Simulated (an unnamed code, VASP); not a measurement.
## One calculation of SnO2, two programs

```
CELL_PARAMETERS angstrom
4.74495 0.00000 0.00000
0.00000 4.74495 0.00000
0.00000 0.00000 3.19856
ATOMIC_POSITIONS crystal
Sn 0.00000 0.00000 0.00000
Sn 0.50000 0.50000 0.50000
O 0.30576 0.30576 0.00000
O 0.69424 0.69424 0.00000
O 0.19424 0.80576 0.50000
O 0.80576 0.19424 0.50000
```

Alike in both runs: functional r2SCAN; dispersion rVV10; k mesh 6 × 6 × 8; occupations gaussian, width 0.02 eV; no spin polarisation.

The unnamed code relaxed the structure, and its values are those at the end. VASP's run is a single point on that final structure, the one shown.

|  | VASP | unnamed code |
| --- | --- | --- |
| version | VASP 6.6.1 | unnamed code |
| potentials or method | VASP PAW PBE potentials, release 64 (Sn_d, O) | scalar-relativistic, plane waves, PAW |
| plane-wave cutoff (eV) | 660 | 500 |
| valence electrons in the cell | 52 | 52 |

|  | VASP | unnamed code | unnamed code less VASP |
| --- | --- | --- | --- |
| gap on the k mesh at the Fermi level (eV) | 1.85 | 1.81 | -0.031 |
| least direct gap on the mesh (eV) | 1.85 | 1.81 | -0.031 |
| pressure (GPa) | 1.0 | 0.0 | -1.03 |
| rms of the force components (eV/Å) | 0.013 | 0.000 | -0.0128 |

VASP's potentials were made for PBE, not for r2SCAN.

Cost of the runs:

|  | unnamed code | VASP |
| --- | --- | --- |
| wall time | 37 s | not given |
| run on | 2 threads | 1 core |
| processor | Intel Xeon Platinum 8488C (Sapphire Rapids) | virtual AMD Turin |
| launch command | `dft run input.yaml --threads 2 --pin off --max-ram 5120MiB --backend cpu --events-out ev --progress --plain --runs-dir out` | `mpirun -np 1 vasp_std > vasp.out` |

Each run was timed once on a host shared with other jobs, which can slow it. The unnamed code's time covers its whole relaxation, of 6 steps. The unnamed code was a development build. These times show the scale of the cost.
